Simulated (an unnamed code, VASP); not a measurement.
Two plane-wave programs on AgBr

```
Ag Br
1.0
     0.00000    2.93023    2.93023
     2.93023    0.00000    2.93023
     2.93023    2.93023    0.00000
Ag Br
1 1
Direct
  0.00000 0.00000 0.00000
  0.50000 0.50000 0.50000
```

Change from the starting cell: functional pbe, volume scaled by 1.04, PAW files.

Alike in both runs: task electric field gradients; functional PBE; k mesh 7 × 7 × 7; occupations fermi-dirac, width 0.02 eV; no spin polarisation.

```csv
,VASP,unnamed code
version,VASP 6.6.1,unnamed code
potentials or method,"VASP PAW PBE potentials, release 64 (Ag, Br)","PAW with the unnamed code's default frozen-core files, scalar-relativistic"
plane-wave cutoff (eV),400,420
valence electrons in the cell,18,26
```

|  | VASP | unnamed code | unnamed code less VASP |
| --- | --- | --- | --- |
| gap on the k mesh at the Fermi level (eV) | 0.75 | 0.76 | +0.002 |
| pressure (GPa) | -0.6 | -0.4 | +0.22 |

VASP's potentials hold 18 valence electrons a cell and the unnamed code's 26, so a difference there can come from the potentials and not from the codes.
